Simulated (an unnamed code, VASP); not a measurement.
## Ca8CO in VASP and in the unnamed code

```xyz
10
Lattice="7.8132 0.0000 0.0000 0.0000 7.8132 0.0000 0.0000 0.0000 20.6094" Properties=species:S:1:pos:R:3 pbc="T T T"
Ca    1.9533    1.9533    4.0000
Ca    1.9533    5.8599    4.0000
Ca    5.8599    1.9533    4.0000
Ca    5.8599    5.8599    4.0000
Ca    0.0000    0.0000    6.6094
Ca    0.0000    3.9066    6.6094
Ca    3.9066    0.0000    6.6094
Ca    3.9066    3.9066    6.6094
C     1.1678    5.8599    8.0494
O     2.7388    5.8599    8.0494
```

Alike in both runs: task single point; functional PBE; k mesh 4 × 4 × 1; occupations gaussian, width 0.1 eV; no spin polarisation.

```csv
,VASP,unnamed code
version,VASP 6.6.1,unnamed code
potentials or method,"VASP PAW PBE potentials, release 64 (Ca_sv, C, O)","scalar-relativistic, plane waves, PAW"
plane-wave cutoff (eV),520,420
valence electrons in the cell,90,90
```

VASP gave:

| Property | Result |
| --- | --- |
| gap on the k mesh at the Fermi level (eV) | none |
| rms of the force components (eV/Å) | 1.283 |

Question: Which values does the unnamed code return?

Answer: gap on the k mesh at the Fermi level (eV): none; rms of the force components (eV/Å): 1.302.

Atom by atom the forces differ by 0.019 eV/Å (rms over components). A gap of «none» marks a metal or a gap that the smearing closes.

Cost of the runs:

- unnamed code: 28 s of wall time on 4 threads of an Intel Xeon Platinum 8375C (Ice Lake), started by `dft run input.yaml --threads 4 --pin off --max-ram 12288MiB --backend cpu --events-out ev --progress --plain --runs-dir out`.

Each time is that of a single run on a host shared with other jobs, which can slow it. A time includes anything else that the run computed. The unnamed code was a development build. These times show the scale of the cost.
